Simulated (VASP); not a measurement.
# B8N7 (a cell with a defect) in VASP: a series of runs, part 2 of 2

VASP 6.6.1.

### Step 4. Single point, PBE

Input file INCAR:

```
PREC     = Accurate       # precision mode
ENCUT    = 520            # plane-wave cutoff, eV
EDIFF    = 1E-6           # SCF threshold, eV
ISMEAR   = 0              # smearing method
SIGMA    = 0.05           # smearing width, eV
LREAL    = Auto         
LASPH    = True           # aspherical terms in the spheres
NELM     = 100            # most SCF steps
ALGO     = Normal         # electronic algorithm
ISIF     = 2              # what is computed and relaxed
LWAVE    = False          # write WAVECAR
LCHARG   = False          # write CHGCAR
GGA      = PE             # functional
NELECT   = 56.0         
NBANDS   = 42             # bands
```

Input file KPOINTS:

```
regular mesh
0
Gamma
  6 6 6
```

Input file POSCAR:

```
B8N7
1.0
   -1.2770455854     -2.2119078376     -4.2240394007
   -1.2770455854     -2.2119078376      4.2240394007
   -2.5540911709      4.4238156750      0.0000000000
B N
8 7
Direct
    0.6667526990      0.6665806343      0.8333333333
    0.6667526990      0.6665806343      0.3333333333
    0.1667526990      0.1665806343      0.8333333333
    0.1667526990      0.1665806343      0.3333333333
    0.0834193657      0.5832473010      0.1666666667
    0.0834193657      0.5832473010      0.6666666667
    0.5834193657      0.0832473010      0.1666666667
    0.5834193657      0.0832473010      0.6666666667
    0.7749634139      0.4001354785      0.2937747231
    0.3540806343      0.9792526990      0.8333333333
    0.3540806343      0.9792526990      0.3333333333
    0.2707473010      0.3959193657      0.1666666667
    0.2707473010      0.3959193657      0.6666666667
    0.7707473010      0.8959193657      0.1666666667
    0.7707473010      0.8959193657      0.6666666667
```

Run with:

```console
$ cat potpaw_PBE.64/B/POTCAR potpaw_PBE.64/N/POTCAR > POTCAR
$ mpirun -np 1 vasp_std > vasp.out
```

It took 18 min on 1 thread of Intel Xeon 8259CL, shared host; peak memory 0.43 GiB.

It converged, with:

| Item | Value |
| --- | --- |
| Free energy | -142.1314 eV |
| Largest force | 18.393 eV/Å |

Forces in eV/Å, atoms in the order of the input:
```
B    -0.318   0.162   3.959
B     0.812   0.180   0.074
B    -0.089   0.037  -0.362
B     0.054  -0.049  -0.107
B    -2.333   1.739  -1.763
B     0.267  -2.950  -1.651
B     9.829   5.356  -4.946
B     3.108   2.080  -1.600
N   -15.339  -8.517   5.520
N     1.787   0.044   0.738
N     0.915   1.471   0.738
N     1.144   0.077   2.093
N    -0.305   0.245   0.111
N     0.910   0.061  -2.213
N    -0.442   0.063  -0.591
```

Levels at points of the mesh, in eV from the Fermi level:
| k point | band 24 | band 25 | band 26 | band 27 | band 28 | band 29 | band 30 | band 31 | band 32 | band 33 |
| --- | --- | --- | --- | --- | --- | --- | --- | --- | --- | --- |
| (0.00, 0.00, 0.00) | -1.73 | -0.99 | -0.56 | 0.08 | 0.52 | 0.68 | 5.55 | 6.34 | 6.61 | 7.93 |
| (0.50, 0.00, 0.00) | -1.77 | -1.29 | -0.91 | -0.67 | -0.27 | 0.20 | 3.43 | 5.19 | 5.70 | 8.75 |
| (0.00, 0.50, 0.50) | -1.69 | -1.29 | -1.03 | -0.61 | -0.46 | 0.53 | 3.45 | 5.18 | 5.74 | 7.81 |
| (0.00, 0.50, 0.00) | -1.74 | -1.28 | -0.88 | -0.61 | -0.27 | 0.18 | 3.56 | 4.97 | 5.81 | 8.94 |
| (0.50, 0.00, 0.50) | -1.75 | -1.42 | -1.07 | -0.83 | -0.04 | 0.30 | 3.69 | 5.17 | 5.83 | 7.83 |
| (0.50, 0.50, 0.00) | -1.61 | -0.92 | -0.67 | -0.17 | 0.22 | 0.22 | 3.74 | 6.28 | 6.54 | 7.63 |
| (0.00, 0.00, 0.50) | -1.67 | -1.04 | -0.97 | -0.46 | 0.03 | 0.57 | 3.64 | 5.78 | 6.14 | 7.93 |
| (0.50, 0.50, 0.50) | -2.42 | -1.94 | -1.29 | -1.16 | -1.06 | 0.56 | 3.62 | 4.13 | 5.51 | 7.71 |

Caveat: the cell carries a net charge on a neutralising background, which shifts energy and pressure; the cell differs from its parent crystal (atoms taken out, atom 9 moved 0.000 of the way to it and +0.350 Å across, host rigid); the cell is charged against a uniform background, so pressure and absolute levels hang on convention.

### Step 5. Single point, PBE

Input file INCAR:

```
PREC = Accurate ; ENCUT = 520
EDIFF = 1E-6 ; ISMEAR = 0
SIGMA = 0.05 ; LREAL = Auto
LASPH = T ; NELM = 100
ALGO = Normal ; ISIF = 2
LWAVE = F ; LCHARG = F
GGA = PE ; NBANDS = 42
NELECT = 56.0
```

Input file KPOINTS:

```
Automatic mesh
0
Gamma
  6 6 6
```

Edit POSCAR of step 4 so:

```diff
@@ -16,3 +16,3 @@
     0.5834193657      0.0832473010      0.6666666667
-    0.7749634139      0.4001354785      0.2937747231
+    0.8936392446      0.5188113092      0.2906126384
     0.3540806343      0.9792526990      0.8333333333
```

Run with:

```console
$ cat potpaw_PBE.64/B/POTCAR potpaw_PBE.64/N/POTCAR > POTCAR
$ mpirun -np 1 vasp_std > vasp.out
```

Run time: 21 min. Hardware: 1 thread of Intel Xeon 8259CL, shared host; peak memory 0.43 GiB.

Results (log left out):

- Free energy: -142.1774 eV
- Largest force: 16.936 eV/Å

Forces on the atoms (eV/Å):
```
B   -0.196 -0.039  4.207
B    0.189 -1.211  0.039
B   -0.074  0.006 -0.401
B    0.366  0.321 -0.168
B   -2.977 -8.852 -7.086
B   -0.736 -3.916 -1.866
B    1.014 -0.442 -0.868
B    3.453  1.760 -1.363
N    1.317 15.750  6.084
N   -0.171  0.294  0.879
N   -1.994 -2.379  0.967
N    0.350 -0.890  0.176
N   -0.139  0.477  0.210
N    0.095 -1.081  0.035
N   -0.495  0.203 -0.846
```

Levels at points of the mesh, in eV from the Fermi level:
```csv
k point,band 26,band 27,band 28,band 29,band 30,band 31
"(0.00, 0.00, 0.00)",-0.75,0.16,0.36,0.71,5.55,6.38
"(0.50, 0.00, 0.00)",-0.96,-0.59,-0.30,0.23,3.33,5.06
"(0.00, 0.50, 0.50)",-1.11,-0.93,-0.26,0.27,3.31,5.18
"(0.00, 0.50, 0.00)",-1.22,-0.77,-0.30,0.13,3.44,5.10
"(0.50, 0.00, 0.50)",-1.17,-0.56,-0.19,0.05,3.27,5.17
"(0.50, 0.50, 0.00)",-0.55,0.07,0.21,0.24,3.46,5.70
"(0.00, 0.00, 0.50)",-1.01,-0.50,-0.07,0.56,3.51,5.64
"(0.50, 0.50, 0.50)",-1.34,-1.19,-1.02,0.43,3.33,4.01
```

Caveat: the cell carries a net charge on a neutralising background, which shifts energy and pressure; the cell differs from its parent crystal (atoms taken out, atom 9 moved -0.125 of the way to it and -0.175 Å across, host rigid); the cell is charged against a uniform background, so pressure and absolute levels hang on convention.

### Step 6. Single point, PBE

Edit INCAR of step 5 so:

```diff
@@ -1,3 +1,3 @@
 PREC = Accurate ; ENCUT = 520
-EDIFF = 1E-6 ; ISMEAR = 0
+EDIFF = 1E-7 ; ISMEAR = 0
 SIGMA = 0.05 ; LREAL = Auto
```

Input file KPOINTS:

```
regular mesh
0
Gamma
  6 6 6
```

Edit POSCAR of step 5 so:

```diff
@@ -16,3 +16,3 @@
     0.5834193657      0.0832473010      0.6666666667
-    0.8936392446      0.5188113092      0.2906126384
+    0.7749634139      0.4001354785      0.5437747231
     0.3540806343      0.9792526990      0.8333333333
```

Potentials or basis: VASP PAW PBE potentials, release 64 (B, N).

Run with:

```console
$ cat potpaw_PBE.64/B/POTCAR potpaw_PBE.64/N/POTCAR > POTCAR
$ mpirun -np 1 vasp_std > vasp.out
```

It took 27 min on 1 thread of Intel Xeon 8259CL, shared host; peak memory 0.43 GiB.

The run converged. Its results:

- Free energy: -138.2653 eV
- Largest force: 16.312 eV/Å

Forces in eV/Å, atoms in the order of the input:
```
B     1.354  -0.959   4.058
B    -1.071   1.284   4.006
B     0.650  -0.180   0.671
B    -0.179   0.462   0.710
B    -2.518  -1.514  -4.252
B   -11.352  -6.517  -9.733
B     1.676   1.962  -1.629
B     2.184   0.501  -2.043
N     6.967   3.628   6.561
N    -1.920  -1.014   1.276
N     5.265   2.915   1.659
N     0.666   0.335   1.654
N    -0.996  -0.452  -0.866
N    -0.116  -0.090  -2.312
N    -0.609  -0.360   0.240
```

Levels at points of the mesh, in eV from the Fermi level:
| k point | band 25 | band 26 | band 27 | band 28 | band 29 | band 30 | band 31 | band 32 |
| --- | --- | --- | --- | --- | --- | --- | --- | --- |
| (0.00, 0.00, 0.00) | -1.58 | -0.35 | -0.14 | 0.15 | 0.47 | 3.13 | 3.64 | 5.68 |
| (0.50, 0.00, 0.00) | -1.65 | -1.19 | -1.04 | -0.55 | -0.39 | 1.31 | 3.82 | 4.87 |
| (0.00, 0.50, 0.50) | -1.81 | -1.57 | -1.20 | -0.87 | 0.83 | 1.67 | 3.76 | 4.42 |
| (0.00, 0.50, 0.00) | -1.68 | -1.17 | -1.09 | -1.04 | -0.40 | 1.32 | 3.88 | 4.90 |
| (0.50, 0.00, 0.50) | -1.86 | -1.57 | -1.51 | -0.33 | 0.83 | 1.84 | 3.95 | 4.13 |
| (0.50, 0.50, 0.00) | -1.46 | -1.35 | -0.23 | -0.19 | 0.50 | 3.11 | 3.33 | 5.08 |
| (0.00, 0.00, 0.50) | -1.94 | -1.48 | -1.06 | 0.10 | 1.12 | 1.54 | 4.17 | 4.89 |
| (0.50, 0.50, 0.50) | -2.07 | -1.88 | -1.33 | -1.20 | 0.74 | 1.96 | 2.93 | 3.94 |

Caveat: the cell carries a net charge on a neutralising background, which shifts energy and pressure; the cell differs from its parent crystal (atoms taken out, atom 9 moved 0.500 of the way to it and +0.350 Å across, host rigid); the cell is charged against a uniform background, so pressure and absolute levels hang on convention.
